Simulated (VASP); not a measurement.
Crystal: Si2Br3.

```
Si Br
1.0
     7.47258    0.00000    0.00000
    -3.73629    6.47144    0.00000
     0.00000    0.00000    3.64513
Si Br
2 3
Direct
  0.33333 0.66667 0.50000
  0.66667 0.33333 0.50000
  0.50000 0.00000 0.00000
  0.00000 0.50000 0.00000
  0.50000 0.50000 0.00000
```

The cell was generated, and may not be a known phase.

```yaml
Program: VASP 6.6.1
Task: relaxation of cell and atoms
Functional: PBE
Potentials_or_basis: VASP PAW PBE potentials, release 64 (Si, Br)
Cutoff: 600 eV
k_mesh: 3 × 3 × 6
Occupations: gaussian, width 0.1 eV
Spin: no spin polarisation
```

At the start: pressure 0.1 GPa; volume 35.25 Å³/atom.

Problem. Where does the relaxation end?

Solution. Over 3 steps the energy falls by 4.4 meV/atom and the volume is 35.75 Å³/atom (+1.4 %); space group P6/mmm (No. 191, to 0.1 Å) before and after.

Step by step:
```csv
step,energy change (eV),largest force (eV/Å),pressure (GPa),volume (Å³)
1,0.0000,0.0000,0.13,176.27
2,-0.0092,0.0000,0.10,176.99
3,-0.0222,0.0000,0.08,178.73
```

Final structure:
```
Si Br
1.0
     7.61551    0.00000    0.00000
    -3.80775    6.59522    0.00000
     0.00000    0.00000    3.55845
Si Br
2 3
Direct
  0.33333 0.66667 0.50000
  0.66667 0.33333 0.50000
  0.50000 0.00000 0.00000
  0.00000 0.50000 0.00000
  0.50000 0.50000 0.00000
```

Caveat: an odd number of electrons without spin polarisation forces a metal; a magnetic or distorted state may lie lower.

Time and hardware: the PBE cell relaxation behind this (5 atoms in its input) took 1.7 min (wall time) on one MPI rank of Intel Xeon Platinum 8488C (Sapphire Rapids). The command was `mpirun -np 1 vasp_std > vasp.out`. The host was shared, so the time is rough.
